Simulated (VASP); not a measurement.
# Cs in VASP: further runs

Cs is run at these levels: PBE; tasks: single point.

Program: VASP 6.6.1. These are calculated values, not measurements. Logs are shortened: lines on timing, memory, paths and dates and some standing lists are left out, and cuts for length are marked.

### Step 1. The cell of the first run

The cell holds a slab with vacuum, 2 atoms: a = 5.332 Å, b = 5.332 Å, c = 18.353 Å, α = 90.00°, β = 90.00°, γ = 109.47°.

### Step 2. Single point, PBE

The input, INCAR:

```
  PREC = Accurate
  ENCUT = 400
  EDIFF = 1E-6
  ISMEAR = 0
  SIGMA = 0.1
  LREAL = False
  LASPH = True
  NELM = 120
  ALGO = Normal
  ISIF = 2
  LWAVE = False
  LCHARG = True
  LDIPOL = True
  IDIPOL = 3
  DIPOL = 0.5 0.5 0.500
  GGA = PE
  LELF = True
  LVHAR = True
  LVACPOTAV = True
  NBANDS = 16
  GGA_COMPAT = False
  NELMDL = -8
```

The input, KPOINTS:

```
Automatic mesh
0
Gamma
  6 6 1
```

The input, POSCAR:

```
Cs
1.0
    5.3318232790      0.0000000000      0.0000000000
   -1.7772744263      5.0268911956      0.0000000000
    0.0000000000      0.0000000000     18.3534154774
Cs
2
Direct
    0.5000000000      0.5000000000      0.3814003998
    0.0000000000      0.0000000000      0.6185996002
```

Potentials or basis: VASP PAW PBE potentials, release 64 (Cs_sv).

On the command line:

```console
> cat potpaw_PBE.64/Cs_sv/POTCAR > POTCAR
> mpirun -np 1 vasp_std > vasp.out
```

OUTCAR:

```text
PREC = Accurate
   ENCUT = 400
   EDIFF = 1E-6
   ISMEAR = 0
   LREAL = False
   LASPH = True
   NELM = 120
   ISIF = 2
   GGA = PE
   NELMDL = -8

 ion  position               nearest neighbor table
   1  0.500  0.500  0.381-
   2  0.000  0.000  0.619-

  LATTYP: Found a base centered orthorhombic cell.
 ALAT       =     6.1566592109
 B/A-ratio  =     1.4142135624
 C/A-ratio  =     2.9810673043

  Lattice vectors:

 A1 = (   5.3318232790,   0.0000000000,   0.0000000000)
 A2 = (  -1.7772744263,   5.0268911956,   0.0000000000)
 A3 = (   0.0000000000,   0.0000000000,  18.3534154774)

Analysis of symmetry for initial positions (statically):
=====================================================================
 Subroutine PRICEL returns:
 Original cell was already a primitive cell.

 Routine SETGRP: Setting up the symmetry group for a
 base centered orthorhombic supercell.

 Subroutine GETGRP returns: Found  8 space group operations
 (whereof  4 operations were pure point group operations)
 out of a pool of  8 trial point group operations.

The static configuration has the point symmetry C_2v.
 The point group associated with its full space group is D_2h.

Analysis of symmetry for dynamics (positions and initial velocities):
=====================================================================
 Subroutine PRICEL returns:
 Original cell was already a primitive cell.

 Routine SETGRP: Setting up the symmetry group for a
 base centered orthorhombic supercell.

 Subroutine GETGRP returns: Found  8 space group operations
 (whereof  4 operations were pure point group operations)
 out of a pool of  8 trial point group operations.

The dynamic configuration has the point symmetry C_2v.
 The point group associated with its full space group is D_2h.

 Subroutine INISYM returns: Found  8 space group operations
 (whereof  4 operations are pure point group operations),
 and found     1 'primitive' translations

----------------------------------------------------------------------------------------

                                     Primitive cell

  volume of cell :     491.9173

  direct lattice vectors                    reciprocal lattice vectors
     5.331823279  0.000000000  0.000000000     0.187553103  0.066310035  0.000000000
    -1.777274426  5.026891196  0.000000000     0.000000000  0.198930106  0.000000000
     0.000000000  0.000000000 18.353415477     0.000000000  0.000000000  0.054485771

  length of vectors
     5.331823279  5.331823279 18.353415477     0.198930106  0.198930106  0.054485771

  position of ions in fractional coordinates (direct lattice)
     0.500000000  0.500000000  0.381400400
     0.000000000  0.000000000  0.618599600

  ion indices of the primitive-cell ions
   primitive index   ion index
                 1           1
                 2           2

----------------------------------------------------------------------------------------

 KPOINTS: Automatic mesh

Automatic generation of k-mesh.
 Grid dimensions read from file:
 generate k-points for:    6    6    1

 Generating k-lattice:

  Cartesian coordinates                     Fractional coordinates (reciprocal lattice)
     0.031258850  0.011051673  0.000000000     0.166666667 -0.000000000  0.000000000
     0.000000000  0.033155018  0.000000000     0.000000000  0.166666667  0.000000000
     0.000000000  0.000000000  0.054485771     0.000000000  0.000000000  1.000000000

  Length of vectors
     0.033155018  0.033155018  0.054485771

  Shift w.r.t. Gamma in fractional coordinates (k-lattice)
     0.000000000  0.000000000  0.000000000

 Subroutine IBZKPT returns following result:
 ===========================================

 Found     13 irreducible k-points:

 Following reciprocal coordinates:
            Coordinates               Weight
  0.000000  0.000000  0.000000      1.000000
  0.166667  0.000000  0.000000      4.000000
  0.333333  0.000000  0.000000      4.000000
  0.500000 -0.000000  0.000000      2.000000
  0.166667  0.166667  0.000000      2.000000
  0.333333  0.166667  0.000000      4.000000
  0.500000  0.166667  0.000000      4.000000
 -0.333333  0.166667  0.000000      4.000000
 -0.166667  0.166667  0.000000      2.000000
  0.333333  0.333333  0.000000      2.000000
  0.500000  0.333333  0.000000      4.000000
 -0.333333  0.333333  0.000000      2.000000
  0.500000  0.500000  0.000000      1.000000
   k-points           NKPTS =     13   k-points in BZ     NKDIM =     13   number of bands    NBANDS=     16
   number of dos      NEDOS =    301   number of ions     NIONS =      2
   total plane-waves  NPLWV = 155520
   dimension x,y,z NGX =    36 NGY =   36 NGZ =  120
   dimension x,y,z NGXF=    72 NGYF=   72 NGZF=  240
   ions per type =               2
   NGX,Y,Z   is equivalent  to a cutoff of  11.22, 11.22, 10.87 a.u.
   NGXF,Y,Z  is equivalent  to a cutoff of  22.45, 22.45, 21.74 a.u.
 SYSTEM =  unknown system
   PREC   = accura    normal or accurate (medium, high low for compatibility)
   ISTART =      0    job   : 0-new  1-cont  2-samecut
   ICHARG =      2    charge: 1-file 2-atom 10-const
   ISPIN  =      1    spin polarized calculation?
   LNONCOLLINEAR =      F non collinear calculations
   LSORBIT =      F    spin-orbit coupling
   LASPH  =      T    aspherical Exc in radial PAW
   ENCUT  =  400.0 eV  29.40 Ry    5.42 a.u.   8.69  8.69 29.93*2*pi/ulx,y,z
   NELM   =    120;   NELMIN=  2; NELMDL= -8     # of ELM steps
   EDIFF  = 0.1E-05   stopping-criterion for ELM
   LREAL  =      F    real-space projection
   EDIFFG = 0.1E-04   stopping-criterion for IOM
   NSW    =      0    number of steps for IOM
   IBRION =     -1    ionic relax: 0-MD 1-quasi-New 2-CG
   NFREE  =      0    steps in history (QN), initial steepest desc. (CG)
   ISIF   =      2    stress and relaxation
   ISYM   =      2    0-nonsym 1-usesym 2-fastsym
   POTIM  = 0.5000    time-step for ionic-motion
   TEBEG  =    0.0;   TEEND  =   0.0 temperature during run
   PSTRESS=    0.0 pullay stress
   NELECT =      18.0000    total number of electrons
   NUPDOWN=      -1.0000    fix difference up-down
   EMIN   =  10.00;   EMAX   =-10.00  energy-range for DOS
   EFERMI =   0.00;   METHOD = LEGACY
   ISMEAR =     0;   SIGMA  =   0.10  broadening in eV -4-tet -1-fermi 0-gaus
   EFERMI_NEDOS =   21; number of points for ismear=-14 and -15
   IALGO  =     38    algorithm
   IMIX   =      4    mixing-type and parameters
     AMIX     =   0.40;   BMIX     =  1.00
     AMIX_MAG =   1.60;   BMIX_MAG =  1.00
  volume/ion in A,a.u.               =     245.96      1659.81
  Fermi-wavevector in a.u.,A,eV,Ry     =   0.543503  1.027071  4.019094  0.295395
  Thomas-Fermi vector in A             =   1.572008
   LORBIT       =      0    0 simple, 1 ext, 2 COOP (PROOUT), +10 PAW based schemes
   GGA     = PE    functional components
   LHFCALC =     F    Hartree Fock is set to
   AEXX    =    0.0000 exact exchange contribution
   IVDW    =     0    specifies the selected vdW correction
   LEPSILON=     F    determine dielectric tensor
   LRPA    =     F    only Hartree local field effects (RPA)
 non-spin polarized calculation
 Gauss-broadening in eV      SIGMA  =   0.10
  energy-cutoff  :      400.00
  volume of cell :      491.92
 maximum number of plane-waves:      8962
   NGX = 17   NGY = 17   NGZ = 59

 dipolmoment           0.000000      0.000000     -0.000000 electrons x Angstroem

 number of electron      17.9999990 magnetization

 dipolmoment           0.000000      0.000000      0.000000 electrons x Angstroem

 Free energy of the ion-electron system (eV)
  ---------------------------------------------------
  ext. energy  EPLUGINS =         0.00000000
  ---------------------------------------------------
  free energy    TOTEN  =        -1.48592657 eV

  energy without entropy =       -1.46537986  energy(sigma->0) =       -1.47565321

 E-fermi :  -0.7614     XC(G=0):  -3.1761

 val. band max:       -0.8878430621   @ k =   0.1667   0.1667   0.0000
 cond. band min:      -0.7465715253   @ k =   0.5000   0.1667   0.0000
 fundamental gap:      0.1412715368
 Fermi energy:        -0.7613985072

 k-point     1 :       0.0000    0.0000    0.0000
  band No.  band energies     occupation
      1     -24.8511      2.00000
      2     -24.8481      2.00000
      3     -11.7080      2.00000
      4     -11.6454      2.00000
      5     -11.6163      2.00000
      6     -11.5953      2.00000
[... 8 lines left out ...]
     15       1.2919      0.00000
     16       1.5891      0.00000

 k-point     2 :       0.1667    0.0000    0.0000
  band No.  band energies     occupation
      1     -24.8501      2.00000
      2     -24.8475      2.00000
      3     -11.7027      2.00000
      4     -11.6528      2.00000
      5     -11.6246      2.00000
      6     -11.6156      2.00000
[... 8 lines left out ...]
     15       1.1534      0.00000
     16       1.7142      0.00000

 k-point     3 :       0.3333    0.0000    0.0000
  band No.  band energies     occupation
      1     -24.8480      2.00000
      2     -24.8465      2.00000
      3     -11.6953      2.00000
      4     -11.6824      2.00000
      5     -11.6559      2.00000
      6     -11.6433      2.00000
[... 8 lines left out ...]
     15       1.1813      0.00000
     16       1.3601      0.00000

 k-point     4 :       0.5000   -0.0000    0.0000
  band No.  band energies     occupation
      1     -24.8465      2.00000
      2     -24.8465      2.00000
      3     -11.7025      2.00000
      4     -11.7025      2.00000
      5     -11.6569      2.00000
      6     -11.6569      2.00000
[... 8 lines left out ...]
     15       1.1945      0.00000
     16       1.1945      0.00000

 k-point     5 :       0.1667    0.1667    0.0000
  band No.  band energies     occupation
      1     -24.8488      2.00000
      2     -24.8471      2.00000
      3     -11.6945      2.00000
      4     -11.6660      2.00000
      5     -11.6243      2.00000
      6     -11.6224      2.00000
[... 8 lines left out ...]
     15       1.1132      0.00000
     16       1.6887      0.00000

 k-point     6 :       0.3333    0.1667    0.0000
  band No.  band energies     occupation
      1     -24.8466      2.00000
      2     -24.8463      2.00000
      3     -11.6891      2.00000
      4     -11.6857      2.00000
      5     -11.6517      2.00000
      6     -11.6517      2.00000
[... 8 lines left out ...]
     15       1.0619      0.00000
     16       1.3249      0.00000

 k-point     7 :       0.5000    0.1667    0.0000
  band No.  band energies     occupation
      1     -24.8465      2.00000
      2     -24.8453      2.00000
      3     -11.6988      2.00000
      4     -11.6952      2.00000
      5     -11.6671      2.00000
      6     -11.6489      2.00000
[... 8 lines left out ...]
     15       1.0533      0.00000
     16       1.4115      0.00000

 k-point     8 :      -0.3333    0.1667    0.0000
  band No.  band energies     occupation
      1     -24.8479      2.00000
      2     -24.8456      2.00000
      3     -11.6945      2.00000
      4     -11.6703      2.00000
      5     -11.6588      2.00000
      6     -11.6392      2.00000
[... 8 lines left out ...]
     15       1.2459      0.00000
     16       1.3643      0.00000

 k-point     9 :      -0.1667    0.1667    0.0000
  band No.  band energies     occupation
      1     -24.8496      2.00000
      2     -24.8468      2.00000
      3     -11.7016      2.00000
      4     -11.6439      2.00000
      5     -11.6283      2.00000
      6     -11.6189      2.00000
[... 8 lines left out ...]
     15       1.3818      0.00000
     16       1.4592      0.00000

 k-point    10 :       0.3333    0.3333    0.0000
  band No.  band energies     occupation
      1     -24.8457      2.00000
      2     -24.8447      2.00000
      3     -11.6821      2.00000
      4     -11.6775      2.00000
      5     -11.6773      2.00000
      6     -11.6640      2.00000
[... 8 lines left out ...]
     15       0.7827      0.00000
     16       1.3026      0.00000

 k-point    11 :       0.5000    0.3333    0.0000
  band No.  band energies     occupation
      1     -24.8457      2.00000
      2     -24.8436      2.00000
      3     -11.6970      2.00000
      4     -11.6848      2.00000
      5     -11.6808      2.00000
      6     -11.6594      2.00000
[... 8 lines left out ...]
     15       1.2001      0.00000
     16       1.5589      0.00000

 k-point    12 :      -0.3333    0.3333    0.0000
  band No.  band energies     occupation
      1     -24.8467      2.00000
      2     -24.8441      2.00000
      3     -11.6900      2.00000
      4     -11.6770      2.00000
      5     -11.6663      2.00000
      6     -11.6522      2.00000
[... 8 lines left out ...]
     15       1.3841      0.00000
     16       1.4573      0.00000

 k-point    13 :       0.5000    0.5000    0.0000
  band No.  band energies     occupation
      1     -24.8452      2.00000
      2     -24.8428      2.00000
      3     -11.7083      2.00000
      4     -11.6904      2.00000
      5     -11.6812      2.00000
      6     -11.6640      2.00000
[... 8 lines left out ...]
     15       1.2695      0.00000
     16       1.5103      0.00000

------------------------ aborting loop because EDIFF is reached ----------------------------------------

  FORCE on cell =-STRESS in cart. coord.  units (eV):
  Direction    XX          YY          ZZ          XY          YZ          ZX
  --------------------------------------------------------------------------------------
  -------------------------------------------------------------------------------------
  Total       -0.1381550     -0.1354515     -0.0277305      0.0038233      0.0000000      0.0000000
  in kB       -0.4499717     -0.4411664     -0.0903185      0.0124526      0.0000000      0.0000000
  external PRESSURE =      -0.3271522 kB  Pullay stress =       0.0000000 kB

 VOLUME and BASIS-vectors are now :
 -----------------------------------------------------------------------------
  energy-cutoff  :      400.00
  volume of cell :      491.92
      direct lattice vectors                 reciprocal lattice vectors
     5.331823279  0.000000000  0.000000000     0.187553103  0.066310035  0.000000000
    -1.777274426  5.026891196  0.000000000     0.000000000  0.198930106  0.000000000
     0.000000000  0.000000000 18.353415477     0.000000000  0.000000000  0.054485771

 POSITION                                       TOTAL-FORCE (eV/Angst)
 -----------------------------------------------------------------------------------
      1.77727      2.51345      7.00000         0.000000      0.000000      0.004953
      0.00000      0.00000     11.35342        -0.000000      0.000000     -0.004953
 -----------------------------------------------------------------------------------
    total drift:                               -0.000000      0.000000     -0.000000

  FREE ENERGIE OF THE ION-ELECTRON SYSTEM (eV)
  ---------------------------------------------------
  free  energy   TOTEN  =        -1.4859265663 eV

  energy  without entropy=       -1.4653798591  energy(sigma->0) =       -1.47565321

 vacuum level on the upper side and lower side of the slab         1.258         1.258
```

Wall time 2.2 min (1 thread of Intel Xeon 8481C, shared host); peak memory 0.41 GiB.

Results:

```
Free energy            : -1.4859 eV
Largest force          : 0.005 eV/Å
Band gap on the k mesh : zero (bands 9 and 10 overlap by 1.05 eV)
```

Forces on the atoms (eV/Å):
```
Cs   0.000  0.000  0.005
Cs   0.000  0.000 -0.005
```

Caveat: spin-orbit coupling is left out, which moves the levels of the heavy elements.

### Step 3. Single point, PBE

This run uses another cell than the first one.

The input, INCAR:

```
  PREC = Accurate
  ENCUT = 400
  EDIFF = 1E-6
  ISMEAR = 0
  SIGMA = 0.1
  LREAL = F
  LASPH = T
  NELM = 120
  ALGO = Normal
  ISIF = 2
  LWAVE = F
  LCHARG = T
  LDIPOL = T
  IDIPOL = 3
  DIPOL = 0.5 0.5 0.276
  GGA = PE
  LELF = T
  LVHAR = T
  LVACPOTAV = T
  NBANDS = 16
  GGA_COMPAT = F
  NELMDL = -8
```

The input, KPOINTS:

```
Automatic mesh
0
Gamma
  5 5 1
```

The input, POSCAR:

```
Cs
1.0
    5.3318232790      0.0000000000      0.0000000000
   -1.7772744263      5.0268911956      0.0000000000
    0.0000000000      0.0000000000     22.3534154759
Cs
2
Direct
    0.5000000000      0.5000000000      0.1789435715
    0.0000000000      0.0000000000      0.3736974998
```

Potentials or basis: VASP PAW PBE potentials, release 64 (Cs_sv).

On the command line:

```console
> cat potpaw_PBE.64/Cs_sv/POTCAR > POTCAR
> mpirun -np 1 vasp_std > vasp.out
```

Wall time 2.6 min (1 thread of Intel Xeon (Emerald Rapids), shared host); peak memory 0.44 GiB.

It converged, with:

```
Free energy            : -1.5244 eV
Largest force          : 0.009 eV/Å
Band gap on the k mesh : zero (bands 9 and 10 overlap by 1.16 eV)
```

Forces on the atoms (eV/Å):
```
Cs   0.000  0.000  0.009
Cs   0.000  0.000 -0.009
```

Levels at points of the mesh, in eV from the Fermi level:
```
           k point  band 5  band 6  band 7  band 8  band 9  band 10  band 11  band 12  band 13  band 14
(0.00, 0.00, 0.00)  -10.78  -10.76  -10.76  -10.76   -1.38    -0.62     0.70     1.05     1.73     1.78
```

Caveat: spin-orbit coupling is left out, which moves the levels of the heavy elements.

The gap in the log of VASP goes by the Fermi energy; the results here count the filled bands.